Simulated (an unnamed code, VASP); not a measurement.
**Two plane-wave programs on Ge2Sb2Te5**

The input INCAR:

```
PREC = Accurate
ENCUT = 500
EDIFF = 1E-6
ISMEAR = 0
SIGMA = 0.05
LREAL = False
LASPH = True
NELM = 120
ALGO = Normal
ISIF = 2
LWAVE = False
LCHARG = False
NBANDS = 44
GGA_COMPAT = False
```

The input KPOINTS:

```
regular mesh
0
Gamma
  10 10 2
```

File POSCAR:

```
Ge2Sb2Te5
1.0
    4.1753014584      0.0000000000      0.0000000000
   -2.0876507292      3.6159171315      0.0000000000
    0.0000000000      0.0000000000     16.9127693778
Ge Sb Te
2 2 5
Direct
    0.0000000000      0.0000000000      0.3389641276
    0.0000000000      0.0000000000      0.6610358724
    0.3333333333      0.6666666667      0.1173651535
    0.6666666667      0.3333333333      0.8826348465
    0.0000000000      0.0000000000      0.0000000000
    0.3333333333      0.6666666667      0.7808964774
    0.6666666667      0.3333333333      0.2191035226
    0.3333333333      0.6666666667      0.4219135989
    0.6666666667      0.3333333333      0.5780864011
```

Input for the unnamed code:

```yaml
crystal:
  lattice:
    - [4.1753014584, 0.0, 0.0]
    - [-2.0876507292, 3.6159171315, 0.0]
    - [0.0, 0.0, 16.9127693778]
  atoms:
    - { symbol: Ge, position: [0.0, 0.0, 0.3389641276] }
    - { symbol: Ge, position: [0.0, 0.0, 0.6610358724] }
    - { symbol: Sb, position: [0.3333333333, 0.6666666667, 0.1173651535] }
    - { symbol: Sb, position: [0.6666666667, 0.3333333333, 0.8826348465] }
    - { symbol: Te, position: [0.0, 0.0, 0.0] }
    - { symbol: Te, position: [0.3333333333, 0.6666666667, 0.7808964774] }
    - { symbol: Te, position: [0.6666666667, 0.3333333333, 0.2191035226] }
    - { symbol: Te, position: [0.3333333333, 0.6666666667, 0.4219135989] }
    - { symbol: Te, position: [0.6666666667, 0.3333333333, 0.5780864011] }
scf:
  occupations: { method: gaussian, width: 0.05 }
output:
  forces: true
  stress: false
hamiltonian:
  xc: lda
kpoints:
  mp_grid: { grid: [10, 10, 2] }
```

Alike in both runs: task single point; functional LDA; k mesh 10 × 10 × 2; occupations gaussian, width 0.05 eV; no spin polarisation.

|  | VASP | unnamed code |
| --- | --- | --- |
| version | VASP 6.6.1 | unnamed code |
| potentials or method | VASP PAW LDA potentials, release 64 (Ge_d, Sb, Te) | scalar-relativistic, plane waves, PAW |
| plane-wave cutoff (eV) | 500 | 420 |
| valence electrons in the cell | 68 | 138 |

The unnamed code gave:

```
rms of the force components (eV/Å) : 0.043
```

What did VASP give for the same quantities?

rms of the force components (eV/Å): 0.060.

LDA's correlation is that of Perdew and Zunger in VASP and of Perdew and Wang (1992) in the unnamed code. Atom by atom the forces differ by 0.019 eV/Å (rms over components). VASP's potentials hold 68 valence electrons a cell and the unnamed code's 138, so a difference there can come from the potentials and not from the codes.

Spin-orbit coupling is off throughout.

How long it took:

- unnamed code: 6 s of wall time on 4 threads of an Intel Xeon at 2.3 GHz, started by `dft run input.yaml --threads 4 --pin off --max-ram 8192MiB --backend cpu --events-out ev --progress --plain --runs-dir out`.

Each time is that of a single run on a shared host, so it is rough. A time includes anything else that the run computed. The unnamed code was a development build.
